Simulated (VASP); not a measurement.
# Al12Ag in VASP: single point with r2SCAN

Aim: the single point of Al12Ag with r2SCAN.

Everything below comes from runs of VASP 6.6.1. Logs are shortened: lines on timing, memory, paths and dates and some standing lists are left out, and cuts for length are marked.

**1. The cell of the first run**

The cell holds a slab with vacuum, 13 atoms: a = 5.728 Å, b = 5.728 Å, c = 15.677 Å, α = 90.00°, β = 90.00°, γ = 60.00°.

**2. Single point, r2SCAN**

Input file POSCAR:

```
Al12Ag
1.0
    5.7275650000      0.0000000000      0.0000000000
    2.8637820000      4.9602170000      0.0000000000
    0.0000000000      0.0000000000     15.6765370000
Al Ag
12 1
Direct
    0.1666666208      0.1666667003      0.0637895984
    0.6666667081      0.1666667003      0.0637895984
    0.1666666712      0.6666665995      0.0637895984
    0.6666667585      0.6666665995      0.0637895984
   -0.1657165161      0.3338609984      0.2126598496
    0.3345447474      0.3327261690      0.2123109842
   -0.1657165962      0.8318533242      0.2126599133
    0.3431909012      0.8284030719      0.2091607349
    0.0376176709     -0.0188106690      0.3519700811
    0.5130846700     -0.0053334360      0.3634021978
    0.0078054821      0.4960952313      0.3587862549
    0.5130848439      0.4922445933      0.3634020702
   -0.2144243449      1.1072080113      0.4885179680
```

Input file INCAR.step1:

```
SYSTEM = Al12Ag
PREC = Accurate
ENCUT = 520
ISMEAR = 0
SIGMA = 0.15
LREAL = .FALSE.
LASPH = .TRUE.
NELM = 60
NBANDS = 36
GGA = PE
ALGO = Normal
EDIFF = 1E-4
LWAVE = .TRUE.
LCHARG = .FALSE.
```

Input file INCAR.step2:

```
SYSTEM = Al12Ag
PREC = Accurate
ENCUT = 520
EDIFF = 1E-6
ISMEAR = 0
SIGMA = 0.15
LREAL = .FALSE.
LASPH = .TRUE.
NELM = 60
ALGO = Normal
ISIF = 2
LWAVE = .FALSE.
LCHARG = .TRUE.
METAGGA = R2SCAN
LMIXTAU = .TRUE.
LELF = .TRUE.
LVHAR = .TRUE.
NBANDS = 36
ISTART = 1
```

Input file KPOINTS:

```
regular mesh
0
G
  5 5 1
  0 0 0
```

Potentials or basis: VASP PAW PBE potentials, release 64 (Al, Ag).

Started as:

```
> cat potpaw_PBE.64/Al/POTCAR potpaw_PBE.64/Ag/POTCAR > POTCAR
> cp INCAR.step1 INCAR
> mpirun -np 1 vasp_std > vasp.out
> cp INCAR.step2 INCAR
> mpirun -np 1 vasp_std > vasp.out
```

OUTCAR:

```text
SYSTEM = Al12Ag
   PREC = Accurate
   ENCUT = 520
   EDIFF = 1E-6
   ISMEAR = 0
   LREAL = .FALSE.
   LASPH = .TRUE.
   NELM = 60
   ISIF = 2
   METAGGA = R2SCAN
   ISTART = 1

 ion  position               nearest neighbor table
   1  0.167  0.167  0.064-   8 2.83   6 2.86   5 2.86   2 2.86   4 2.86   3 2.86   3 2.86   2 2.86
                             4 2.86
   2  0.667  0.167  0.064-   6 2.85   1 2.86   4 2.86   3 2.86   3 2.86   4 2.86   1 2.86   5 2.86
                             7 2.86
   3  0.167  0.667  0.064-   8 2.83   7 2.86   6 2.86   4 2.86   1 2.86   2 2.86   2 2.86   1 2.86
                             4 2.86
   4  0.667  0.667  0.064-   8 2.79   7 2.86   5 2.86   3 2.86   1 2.86   2 2.86   2 2.86   3 2.86
                             1 2.86
   5  0.834  0.334  0.213-   9 2.80   8 2.82  11 2.83  12 2.85   7 2.85   1 2.86   4 2.86   6 2.86
                             2 2.86   6 2.87   7 2.88   8 2.91
   6  0.335  0.333  0.212-  11 2.81   2 2.85   1 2.86   3 2.86   5 2.86   7 2.86   8 2.86   8 2.86
                             7 2.87   5 2.87  12 2.90  10 2.90
   7  0.834  0.832  0.213-   9 2.80   8 2.82  11 2.83  10 2.85   5 2.85   3 2.86   4 2.86   6 2.86
                             2 2.86   6 2.87   5 2.88   8 2.91
   8  0.343  0.828  0.209-   9 2.70   4 2.79   5 2.82   7 2.82   3 2.83   1 2.83   6 2.86   6 2.86
                             7 2.91   5 2.91  10 2.94  12 2.94
   9  0.038  0.981  0.352-  13 2.48   8 2.70  10 2.77  12 2.77   7 2.80   5 2.80  11 2.87  11 2.87
                            12 2.97  10 2.97
  10  0.513  0.995  0.363-   9 2.77  13 2.78  11 2.85  12 2.85   7 2.85  12 2.88  11 2.88   6 2.90
                             8 2.94   9 2.97
  11  0.008  0.496  0.359-   6 2.81   5 2.83   7 2.83  12 2.85  10 2.85   9 2.87   9 2.87  10 2.88
                            12 2.88
  12  0.513  0.492  0.363-   9 2.77  13 2.78  11 2.85  10 2.85   5 2.85  10 2.88  11 2.88   6 2.90
                             8 2.94   9 2.97
  13  0.786  0.107  0.489-   9 2.48  10 2.78  12 2.78

  LATTYP: Found a hexagonal cell.
 ALAT       =     5.7275649303
 C/A-ratio  =     2.7370334847

  Lattice vectors:

 A1 = (  -2.8637820000,  -4.9602170000,   0.0000000000)
 A2 = (   5.7275650000,   0.0000000000,   0.0000000000)
 A3 = (   0.0000000000,   0.0000000000,  15.6765370000)

Analysis of symmetry for initial positions (statically):
=====================================================================
 Subroutine PRICEL returns:
 Original cell was already a primitive cell.

 Routine SETGRP: Setting up the symmetry group for a
 hexagonal supercell.

 Subroutine GETGRP returns: Found  2 space group operations
 (whereof  2 operations were pure point group operations)
 out of a pool of 24 trial point group operations.

The static configuration has the point symmetry C_1h.

Analysis of symmetry for dynamics (positions and initial velocities):
=====================================================================
 Subroutine PRICEL returns:
 Original cell was already a primitive cell.

 Routine SETGRP: Setting up the symmetry group for a
 hexagonal supercell.

 Subroutine GETGRP returns: Found  2 space group operations
 (whereof  2 operations were pure point group operations)
 out of a pool of 24 trial point group operations.

The dynamic configuration has the point symmetry C_1h.

 Subroutine INISYM returns: Found  2 space group operations
 (whereof  2 operations are pure point group operations),
 and found     1 'primitive' translations

----------------------------------------------------------------------------------------

                                     Primitive cell

  volume of cell :     445.3699

  direct lattice vectors                    reciprocal lattice vectors
     5.727565000  0.000000000  0.000000000     0.174594265 -0.100802024  0.000000000
     2.863782000  4.960217000  0.000000000     0.000000000  0.201604083  0.000000000
     0.000000000  0.000000000 15.676537000     0.000000000  0.000000000  0.063789598

  length of vectors
     5.727565000  5.727564930 15.676537000     0.201604081  0.201604083  0.063789598

  position of ions in fractional coordinates (direct lattice)
     0.166666621  0.166666700  0.063789598
     0.666666708  0.166666700  0.063789598
     0.166666671  0.666666599  0.063789598
     0.666666758  0.666666599  0.063789598
     0.834283484  0.333860998  0.212659850
     0.334544747  0.332726169  0.212310984
     0.834283404  0.831853324  0.212659913
     0.343190901  0.828403072  0.209160735
     0.037617671  0.981189331  0.351970081
     0.513084670  0.994666564  0.363402198
     0.007805482  0.496095231  0.358786255
     0.513084844  0.492244593  0.363402070
     0.785575655  0.107208011  0.488517968

  ion indices of the primitive-cell ions
   primitive index   ion index
                 1           1
                 2           2
                 3           3
                 4           4
                 5           5
                 6           6
                 7           7
                 8           8
                 9           9
                10          10
                11          11
                12          12
                13          13

----------------------------------------------------------------------------------------

 KPOINTS: regular mesh

Automatic generation of k-mesh.
 Grid dimensions read from file:
 generate k-points for:    5    5    1

 Generating k-lattice:

  Cartesian coordinates                     Fractional coordinates (reciprocal lattice)
     0.034918853 -0.020160405  0.000000000     0.200000000 -0.000000000  0.000000000
     0.000000000  0.040320817  0.000000000     0.000000000  0.200000000  0.000000000
     0.000000000  0.000000000  0.063789598     0.000000000  0.000000000  1.000000000

  Length of vectors
     0.040320816  0.040320817  0.063789598

  Shift w.r.t. Gamma in fractional coordinates (k-lattice)
     0.000000000  0.000000000  0.000000000

 Subroutine IBZKPT returns following result:
 ===========================================

 Found      9 irreducible k-points:

 Following reciprocal coordinates:
            Coordinates               Weight
  0.000000  0.000000  0.000000      1.000000
  0.200000  0.000000  0.000000      2.000000
  0.200000  0.200000  0.000000      4.000000
  0.400000  0.000000  0.000000      2.000000
  0.400000  0.400000  0.000000      4.000000
  0.400000  0.200000  0.000000      4.000000
  0.200000  0.400000  0.000000      2.000000
 -0.400000  0.200000  0.000000      2.000000
  0.400000 -0.400000  0.000000      4.000000
   k-points           NKPTS =      9   k-points in BZ     NKDIM =      9   number of bands    NBANDS=     36
   number of dos      NEDOS =    301   number of ions     NIONS =     13
   total plane-waves  NPLWV = 276480
   dimension x,y,z NGX =    48 NGY =   48 NGZ =  120
   dimension x,y,z NGXF=    96 NGYF=   96 NGZF=  240
   ions per type =              12   1
   NGX,Y,Z   is equivalent  to a cutoff of  13.93, 13.93, 12.73 a.u.
   NGXF,Y,Z  is equivalent  to a cutoff of  27.86, 27.86, 25.45 a.u.
 SYSTEM =  Al12Ag
   PREC   = accura    normal or accurate (medium, high low for compatibility)
   ISTART =      1    job   : 0-new  1-cont  2-samecut
   ICHARG =      0    charge: 1-file 2-atom 10-const
   ISPIN  =      1    spin polarized calculation?
   LNONCOLLINEAR =      F non collinear calculations
   LSORBIT =      F    spin-orbit coupling
   LASPH  =      T    aspherical Exc in radial PAW
   ENCUT  =  520.0 eV  38.22 Ry    6.18 a.u.  10.65 10.65 29.15*2*pi/ulx,y,z
   NELM   =     60;   NELMIN=  2; NELMDL=  0     # of ELM steps
   EDIFF  = 0.1E-05   stopping-criterion for ELM
   LREAL  =      F    real-space projection
   EDIFFG = 0.1E-04   stopping-criterion for IOM
   NSW    =      0    number of steps for IOM
   IBRION =     -1    ionic relax: 0-MD 1-quasi-New 2-CG
   NFREE  =      0    steps in history (QN), initial steepest desc. (CG)
   ISIF   =      2    stress and relaxation
   ISYM   =      2    0-nonsym 1-usesym 2-fastsym
   POTIM  = 0.5000    time-step for ionic-motion
   TEBEG  =    0.0;   TEEND  =   0.0 temperature during run
   PSTRESS=    0.0 pullay stress
   NELECT =      47.0000    total number of electrons
   NUPDOWN=      -1.0000    fix difference up-down
   EMIN   =  10.00;   EMAX   =-10.00  energy-range for DOS
   EFERMI =   0.00;   METHOD = LEGACY
   ISMEAR =     0;   SIGMA  =   0.15  broadening in eV -4-tet -1-fermi 0-gaus
   EFERMI_NEDOS =   21; number of points for ismear=-14 and -15
   IALGO  =     38    algorithm
   IMIX   =      4    mixing-type and parameters
     AMIX     =   0.40;   BMIX     =  1.00
     AMIX_MAG =   1.60;   BMIX_MAG =  1.00
  volume/ion in A,a.u.               =      34.26       231.19
  Fermi-wavevector in a.u.,A,eV,Ry     =   0.773631  1.461951  8.143153  0.598505
  Thomas-Fermi vector in A             =   1.875516
   LORBIT       =      0    0 simple, 1 ext, 2 COOP (PROOUT), +10 PAW based schemes
   METAGGA = R2SCAN    functional components
   LHFCALC =     F    Hartree Fock is set to
   AEXX    =    0.0000 exact exchange contribution
   IVDW    =     0    specifies the selected vdW correction
   LEPSILON=     F    determine dielectric tensor
   LRPA    =     F    only Hartree local field effects (RPA)
 non-spin polarized calculation
 Gauss-broadening in eV      SIGMA  =   0.15
  energy-cutoff  :      520.00
  volume of cell :      445.37
 maximum number of plane-waves:     12001
 NGX is ok and might be reduce to    48

 number of electron      47.0000001 magnetization

 Free energy of the ion-electron system (eV)
  ---------------------------------------------------
  ext. energy  EPLUGINS =         0.00000000
  ---------------------------------------------------
  free energy    TOTEN  =       -97.98280520 eV

  energy without entropy =      -97.91759045  energy(sigma->0) =      -97.95019782

 E-fermi :   1.9769     XC(G=0):  -6.5543

 val. band max:        1.9370954697   @ k =   0.2000   0.4000   0.0000
 cond. band min:       1.9980296554   @ k =   0.4000   0.0000   0.0000
 fundamental gap:      0.0609341857
 Fermi energy:         1.9769136573

 k-point     1 :       0.0000    0.0000    0.0000
  band No.  band energies     occupation
      1      -9.2912      2.00000
      2      -7.5613      2.00000
      3      -4.8607      2.00000
      4      -3.6888      2.00000
      5      -3.5513      2.00000
      6      -3.5213      2.00000
[... 27 lines left out ...]
     34       4.6366      0.00000
     35       4.6647      0.00000

 k-point     2 :       0.2000    0.0000    0.0000
  band No.  band energies     occupation
      1      -9.0369      2.00000
      2      -7.3118      2.00000
      3      -5.2959      2.00000
      4      -4.6394      2.00000
      5      -4.1342      2.00000
      6      -4.0883      2.00000
[... 27 lines left out ...]
     34       5.5169      0.00000
     35       5.5306      0.00000
[... 226 lines left out ...]
     34       4.9247      0.00000
     35       5.1268      0.00000

 k-point     9 :       0.4000   -0.4000    0.0000
  band No.  band energies     occupation
      1      -7.5472      2.00000
      2      -7.4957      2.00000
      3      -6.2791      2.00000
      4      -5.8831      2.00000
      5      -5.7738      2.00000
      6      -4.6554      2.00000
[... 27 lines left out ...]
     34       4.9136      0.00000
     35       5.0882      0.00000
 [bands above 35 left out]

------------------------ aborting loop because EDIFF is reached ----------------------------------------

  FORCE on cell =-STRESS in cart. coord.  units (eV):
  Direction    XX          YY          ZZ          XY          YZ          ZX
  --------------------------------------------------------------------------------------
  -------------------------------------------------------------------------------------
  Total       -8.2861868     -8.6446069     -1.5026233     -0.3103993      0.8096565     -1.4023674
  in kB      -29.8087983    -31.0981816     -5.4055498     -1.1166331      2.9126651     -5.0448884
  external PRESSURE =     -22.1041765 kB  Pullay stress =       0.0000000 kB

 VOLUME and BASIS-vectors are now :
 -----------------------------------------------------------------------------
  energy-cutoff  :      520.00
  volume of cell :      445.37
      direct lattice vectors                 reciprocal lattice vectors
     5.727565000  0.000000000  0.000000000     0.174594265 -0.100802024  0.000000000
     2.863782000  4.960217000  0.000000000     0.000000000  0.201604083  0.000000000
     0.000000000  0.000000000 15.676537000     0.000000000  0.000000000  0.063789598

 POSITION                                       TOTAL-FORCE (eV/Angst)
 -----------------------------------------------------------------------------------
      1.43189      0.82670      1.00000         0.065593      0.063858     -0.000381
      4.29567      0.82670      1.00000        -0.046901      0.027078      0.243306
      2.86378      3.30681      1.00000        -0.022506     -0.088734     -0.000381
      5.72757      3.30681      1.00000         0.062996     -0.036371     -0.076412
      5.73452      1.65602      3.33377         0.033227     -0.037970      0.027391
      2.86898      1.65039      3.32830         0.030813     -0.017790      0.050967
      7.16066      4.12617      3.33377         0.049496     -0.009791      0.027391
      4.33801      4.10906      3.27892         0.024216     -0.013981     -0.016215
      3.02537      4.86691      5.51767         0.103423     -0.059711      0.014099
      5.78723      4.93376      5.69689        -0.018549     -0.070376     -0.017691
      1.46541      2.46074      5.62453         0.061217     -0.035343     -0.000440
      4.34841      2.44164      5.69689         0.051673      0.051252     -0.017691
      4.80646      0.53178      7.65827        -0.394699      0.227879     -0.233943
 -----------------------------------------------------------------------------------
    total drift:                                0.005174      0.007442     -0.003228

  FREE ENERGIE OF THE ION-ELECTRON SYSTEM (eV)
  ---------------------------------------------------
  free  energy   TOTEN  =       -97.9828051994 eV

  energy  without entropy=      -97.9175904482  energy(sigma->0) =      -97.95019782
```

Wall time 29 min (1 thread of AMD EPYC 9755, shared host); peak memory 0.66 GiB.

What came out:

| Property | Result |
| --- | --- |
| Free energy | -97.9828 eV |
| Largest force | 0.512 eV/Å |
| Band gap on the k mesh | zero (an odd number of electrons rules out a gap without spin polarisation) |

Forces in eV/Å, atoms in the order of the input:
```
Al   0.066  0.064  0.000
Al  -0.047  0.027  0.243
Al  -0.023 -0.089  0.000
Al   0.063 -0.036 -0.076
Al   0.033 -0.038  0.027
Al   0.031 -0.018  0.051
Al   0.049 -0.010  0.027
Al   0.024 -0.014 -0.016
Al   0.103 -0.060  0.014
Al  -0.019 -0.070 -0.018
Al   0.061 -0.035  0.000
Al   0.052  0.051 -0.018
Ag  -0.395  0.228 -0.234
```

Caveat: there is no dipole correction, which matters where the two faces differ; the PAW data sets were made with another functional, which shifts forces and pressure a little.

The gap in the log of VASP goes by the Fermi energy; the results here count the filled bands.